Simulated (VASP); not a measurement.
# Si (P1) in VASP: single point with LDA

Aim: the single point of Si with LDA.

Everything below comes from runs of VASP 6.6.1. Logs are shortened: lines on timing, memory, paths and dates and some standing lists are left out, and cuts for length are marked.

## Step 1: The cell of the first run

The typed cell holds 8 atoms: a = 5.162 Å, b = 5.162 Å, c = 5.328 Å, α = 90.00°, β = 90.00°, γ = 56.28°.

## Step 2: Single point, LDA (atoms moved at random)

File INCAR:

```
  ALGO = Normal
  EDIFF = 1E-6
  ENCUT = 500
  GGA = CA
  GGA_COMPAT = F
  ISIF = 2
  ISMEAR = 0
  LASPH = T
  LCHARG = T
  LELF = T
  LREAL = F
  LVHAR = T
  LWAVE = F
  NBANDS = 26
  NELM = 120
  PREC = Accurate
  SIGMA = 0.15
```

File KPOINTS:

```
k-points
0
Gamma
  8 8 6
```

File POSCAR:

```
Si
1.0
    4.5521371075     -2.4347064069      0.0000000000
    4.5521371075      2.4347064069      0.0000000000
    0.0000000000      0.0000000000      5.3276483616
Si
8
Direct
    0.5234983256      0.5012311066      0.7762145898
    0.5031884186      0.5185877889      0.2528833333
    1.0386130189     -0.0152229858      0.2709827623
   -0.0061119325      0.9699558405      0.7267519953
    0.7283941463      0.6858611399      0.4969266508
    0.1907368484      0.2888769279      0.0052353471
    0.2677936455      0.2678528893      0.5014289833
    0.7538875292      0.7828572927     -0.0304236618
```

Potentials or basis: VASP PAW LDA potentials, release 64 (Si).

The run is started by

```bash
$ cat potpaw_LDA.64/Si/POTCAR > POTCAR
$ mpirun -np 1 vasp_std > vasp.out
```

OUTCAR:

```text
EDIFF = 1E-6
   ENCUT = 500
   GGA = CA
   ISIF = 2
   ISMEAR = 0
   LASPH = T
   LREAL = F
   NELM = 120
   PREC = Accurate

 ion  position               nearest neighbor table
   1  0.523  0.501  0.776-   5 2.32   4 2.46   4 2.47   2 2.54   8 2.55   7 2.67   6 2.78   2 2.79

   2  0.503  0.519  0.253-   5 2.21   3 2.27   1 2.54   7 2.58   3 2.61   8 2.79   1 2.79   6 2.81

   3  0.039  0.985  0.271-   2 2.27   4 2.44   6 2.54   2 2.61   7 2.64   8 2.74   4 2.91   5 3.02

   4  0.994  0.970  0.727-   8 2.34   3 2.44   1 2.46   1 2.47   5 2.79   6 2.79   7 2.87   3 2.91

   5  0.728  0.686  0.497-   2 2.21   1 2.32   7 2.40   8 2.58   7 2.60   4 2.79   8 2.87   3 3.02

   6  0.191  0.289  0.005-   8 2.29   3 2.54   8 2.62   7 2.67   7 2.71   1 2.78   4 2.79   2 2.81

   7  0.268  0.268  0.501-   5 2.40   2 2.58   5 2.60   3 2.64   1 2.67   6 2.67   6 2.71   4 2.87

   8  0.754  0.783  0.970-   6 2.29   4 2.34   1 2.55   5 2.58   6 2.62   3 2.74   2 2.79   5 2.87

  LATTYP: Found a base centered orthorhombic cell.
 ALAT       =     4.8694128138
 B/A-ratio  =     1.8696862565
 C/A-ratio  =     1.0941048881

  Lattice vectors:

 A1 = (  -4.5521371075,  -2.4347064069,   0.0000000000)
 A2 = (   4.5521371075,  -2.4347064069,   0.0000000000)
 A3 = (   0.0000000000,   0.0000000000,   5.3276483616)

Analysis of symmetry for initial positions (statically):
=====================================================================
 Subroutine PRICEL returns:
 Original cell was already a primitive cell.

 Routine SETGRP: Setting up the symmetry group for a
 base centered orthorhombic supercell.

 Subroutine GETGRP returns: Found  1 space group operations
 (whereof  1 operations were pure point group operations)
 out of a pool of  8 trial point group operations.

The static configuration has the point symmetry C_1 .

Analysis of symmetry for dynamics (positions and initial velocities):
=====================================================================
 Subroutine PRICEL returns:
 Original cell was already a primitive cell.

 Routine SETGRP: Setting up the symmetry group for a
 base centered orthorhombic supercell.

 Subroutine GETGRP returns: Found  1 space group operations
 (whereof  1 operations were pure point group operations)
 out of a pool of  8 trial point group operations.

The dynamic configuration has the point symmetry C_1 .

 Subroutine INISYM returns: Found  1 space group operations
 (whereof  1 operations are pure point group operations),
 and found     1 'primitive' translations

----------------------------------------------------------------------------------------

                                     Primitive cell

  volume of cell :     118.0939

  direct lattice vectors                    reciprocal lattice vectors
     4.552137108 -2.434706407  0.000000000     0.109838519 -0.205363570  0.000000000
     4.552137108  2.434706407  0.000000000     0.109838519  0.205363570  0.000000000
     0.000000000  0.000000000  5.327648362     0.000000000  0.000000000  0.187700076

  length of vectors
     5.162339347  5.162339347  5.327648362     0.232892027  0.232892027  0.187700076

  position of ions in fractional coordinates (direct lattice)
     0.523498326  0.501231107  0.776214590
     0.503188419  0.518587789  0.252883333
     0.038613019  0.984777014  0.270982762
     0.993888068  0.969955840  0.726751995
     0.728394146  0.685861140  0.496926651
     0.190736848  0.288876928  0.005235347
     0.267793645  0.267852889  0.501428983
     0.753887529  0.782857293  0.969576338

  ion indices of the primitive-cell ions
   primitive index   ion index
                 1           1
                 2           2
                 3           3
                 4           4
                 5           5
                 6           6
                 7           7
                 8           8

----------------------------------------------------------------------------------------

 KPOINTS: k-points

Automatic generation of k-mesh.
 Grid dimensions read from file:
 generate k-points for:    8    8    6

 Generating k-lattice:

  Cartesian coordinates                     Fractional coordinates (reciprocal lattice)
     0.013729815 -0.025670446  0.000000000     0.125000000 -0.000000000  0.000000000
     0.013729815  0.025670446  0.000000000    -0.000000000  0.125000000  0.000000000
     0.000000000  0.000000000  0.031283346     0.000000000  0.000000000  0.166666667

  Length of vectors
     0.029111503  0.029111503  0.031283346

  Shift w.r.t. Gamma in fractional coordinates (k-lattice)
     0.000000000  0.000000000  0.000000000

 Subroutine IBZKPT returns following result:
 ===========================================

 Found    196 irreducible k-points:

 Following reciprocal coordinates:
            Coordinates               Weight
  0.000000  0.000000  0.000000      1.000000
  0.125000  0.000000  0.000000      2.000000
 -0.000000 -0.125000  0.000000      2.000000
  0.250000  0.000000  0.000000      2.000000
 -0.000000 -0.250000  0.000000      2.000000
  0.375000  0.000000  0.000000      2.000000
[... 16 lines left out ...]
  0.375000  0.250000  0.000000      2.000000
 -0.250000 -0.375000  0.000000      2.000000
 [... further k-points ...]
   k-points           NKPTS =    196   k-points in BZ     NKDIM =    196   number of bands    NBANDS=     26
   number of dos      NEDOS =    301   number of ions     NIONS =      8
   total plane-waves  NPLWV =  64000
   dimension x,y,z NGX =    40 NGY =   40 NGZ =   40
   dimension x,y,z NGXF=    80 NGYF=   80 NGZF=   80
   ions per type =               8
   NGX,Y,Z   is equivalent  to a cutoff of  12.88, 12.88, 12.48 a.u.
   NGXF,Y,Z  is equivalent  to a cutoff of  25.76, 25.76, 24.96 a.u.
 SYSTEM =  unknown system
   PREC   = accura    normal or accurate (medium, high low for compatibility)
   ISTART =      0    job   : 0-new  1-cont  2-samecut
   ICHARG =      2    charge: 1-file 2-atom 10-const
   ISPIN  =      1    spin polarized calculation?
   LNONCOLLINEAR =      F non collinear calculations
   LSORBIT =      F    spin-orbit coupling
   LASPH  =      T    aspherical Exc in radial PAW
   ENCUT  =  500.0 eV  36.75 Ry    6.06 a.u.   9.41  9.41  9.71*2*pi/ulx,y,z
   NELM   =    120;   NELMIN=  2; NELMDL= -5     # of ELM steps
   EDIFF  = 0.1E-05   stopping-criterion for ELM
   LREAL  =      F    real-space projection
   EDIFFG = 0.1E-04   stopping-criterion for IOM
   NSW    =      0    number of steps for IOM
   IBRION =     -1    ionic relax: 0-MD 1-quasi-New 2-CG
   NFREE  =      0    steps in history (QN), initial steepest desc. (CG)
   ISIF   =      2    stress and relaxation
   ISYM   =      2    0-nonsym 1-usesym 2-fastsym
   POTIM  = 0.5000    time-step for ionic-motion
   TEBEG  =    0.0;   TEEND  =   0.0 temperature during run
   PSTRESS=    0.0 pullay stress
   NELECT =      32.0000    total number of electrons
   NUPDOWN=      -1.0000    fix difference up-down
   EMIN   =  10.00;   EMAX   =-10.00  energy-range for DOS
   EFERMI =   0.00;   METHOD = LEGACY
   ISMEAR =     0;   SIGMA  =   0.15  broadening in eV -4-tet -1-fermi 0-gaus
   EFERMI_NEDOS =   21; number of points for ismear=-14 and -15
   IALGO  =     38    algorithm
   IMIX   =      4    mixing-type and parameters
     AMIX     =   0.40;   BMIX     =  1.00
     AMIX_MAG =   1.60;   BMIX_MAG =  1.00
  volume/ion in A,a.u.               =      14.76        99.62
  Fermi-wavevector in a.u.,A,eV,Ry     =   1.059373  2.001925 15.269433  1.122272
  Thomas-Fermi vector in A             =   2.194716
   LORBIT       =      0    0 simple, 1 ext, 2 COOP (PROOUT), +10 PAW based schemes
   GGA     = CA    functional components
   LHFCALC =     F    Hartree Fock is set to
   AEXX    =    0.0000 exact exchange contribution
   IVDW    =     0    specifies the selected vdW correction
   LEPSILON=     F    determine dielectric tensor
   LRPA    =     F    only Hartree local field effects (RPA)
 non-spin polarized calculation
 Gauss-broadening in eV      SIGMA  =   0.15
  energy-cutoff  :      500.00
  volume of cell :      118.09
 maximum number of plane-waves:      3031
 NGX is ok and might be reduce to    40

 number of electron      32.0000000 magnetization

 Free energy of the ion-electron system (eV)
  ---------------------------------------------------
  ext. energy  EPLUGINS =         0.00000000
  ---------------------------------------------------
  free energy    TOTEN  =       -45.05727595 eV

  energy without entropy =      -45.02930901  energy(sigma->0) =      -45.04329248

 E-fermi :   9.5468     XC(G=0): -11.1012

 val. band max:        9.5420721491   @ k =   0.1250  -0.1250   0.1667
 cond. band min:       9.5538225455   @ k =  -0.1250   0.1250   0.1667
 fundamental gap:      0.0117503965
 Fermi energy:         9.5468090232

 k-point     1 :       0.0000    0.0000    0.0000
  band No.  band energies     occupation
      1      -4.5744      2.00000
      2       0.1070      2.00000
      3       0.5282      2.00000
      4       1.7908      2.00000
      5       1.8831      2.00000
      6       2.6621      2.00000
[... 18 lines left out ...]
     25      15.9109      0.00000
     26      16.9046      0.00000

 k-point     2 :       0.1250    0.0000    0.0000
  band No.  band energies     occupation
      1      -4.4555      2.00000
      2       0.1406      2.00000
      3       0.5719      2.00000
      4       1.0321      2.00000
      5       1.7623      2.00000
      6       2.2080      2.00000
[... 18 lines left out ...]
     25      15.6647      0.00000
     26      16.0452      0.00000

 k-point     3 :      -0.0000   -0.1250    0.0000
  band No.  band energies     occupation
      1      -4.4573      2.00000
      2       0.1884      2.00000
      3       0.6110      2.00000
      4       1.0752      2.00000
      5       1.5278      2.00000
      6       2.1302      2.00000
[... 572 lines left out ...]
 k-point    23 :       0.3750    0.2500    0.0000
  band No.  band energies     occupation
      1      -3.8272      2.00000
      2      -1.3215      2.00000
      3       0.0949      2.00000
      4       1.0784      2.00000
      5       1.2988      2.00000
      6       3.2887      2.00000
[... 18 lines left out ...]
     25      14.2931      0.00000
     26      14.4595      0.00000

 k-point    24 :      -0.2500   -0.3750    0.0000
  band No.  band energies     occupation
      1      -3.8378      2.00000
      2      -1.2521      2.00000
      3       0.0997      2.00000
      4       0.9563      2.00000
      5       1.2330      2.00000
      6       3.5421      2.00000
[... 18 lines left out ...]
     25      14.3726      0.00000
     26      14.5225      0.00000

 [... further k-points ...]
[... 5 lines left out ...]
  --------------------------------------------------------------------------------------
  -------------------------------------------------------------------------------------
  Total        3.6552300      3.3487775      1.2261008     -0.4225368     -0.2131202      0.1697558
  in kB       49.5904229     45.4327888     16.6344812     -5.7325466     -2.8913970      2.3030732
  external PRESSURE =      37.2192310 kB  Pullay stress =       0.0000000 kB

 VOLUME and BASIS-vectors are now :
 -----------------------------------------------------------------------------
  energy-cutoff  :      500.00
  volume of cell :      118.09
      direct lattice vectors                 reciprocal lattice vectors
     4.552137108 -2.434706407  0.000000000     0.109838519 -0.205363570  0.000000000
     4.552137108  2.434706407  0.000000000     0.109838519  0.205363570  0.000000000
     0.000000000  0.000000000  5.327648362     0.000000000  0.000000000  0.187700076

 POSITION                                       TOTAL-FORCE (eV/Angst)
 -----------------------------------------------------------------------------------
      4.66471     -0.05421      4.13540        -0.968871      0.099760      0.775548
      4.65127      0.03749      1.34727        -1.973103     -1.131990     -1.454872
      4.65861      2.30363      1.44370        -0.181799      1.503436     -0.188513
      8.93969     -0.05827      3.87188         0.810941      0.186658     -0.170204
      6.43788     -0.10356      2.64745         2.527569      0.479949      0.278320
      2.18327      0.23894      0.02789        -0.389978     -1.755528     -0.057413
      2.43834      0.00014      2.67144         0.219745     -0.485007     -0.042114
      6.99547      0.07053      5.16556        -0.044505      1.102721      0.859249
 -----------------------------------------------------------------------------------
    total drift:                                0.000027     -0.000053     -0.000010

  FREE ENERGIE OF THE ION-ELECTRON SYSTEM (eV)
  ---------------------------------------------------
  free  energy   TOTEN  =       -45.0572759519 eV

  energy  without entropy=      -45.0293090096  energy(sigma->0) =      -45.04329248
```

Run time: 14 min. Hardware: 1 thread of Oxide Virtual Turin-like, shared host; peak memory 0.42 GiB.

Results:

```yaml
Free_energy: -45.0573 eV
Pressure: 3.7 GPa
Largest_force: 2.700 eV/Å
Band_gap_on_the_k_mesh: zero (bands 16 and 17 overlap by 2.78 eV)
```

Forces in eV/Å, atoms in the order of the input:
```
Si  -0.969  0.100  0.776
Si  -1.973 -1.132 -1.455
Si  -0.182  1.503 -0.189
Si   0.811  0.187 -0.170
Si   2.528  0.480  0.278
Si  -0.390 -1.756 -0.057
Si   0.220 -0.485 -0.042
Si  -0.045  1.103  0.859
```

Caveat: the cell differs from its parent crystal (atoms moved at random); the cell stands under pressure; forces of over 1 eV/Å act on the atoms, so gaps and moduli don't describe the material at rest.
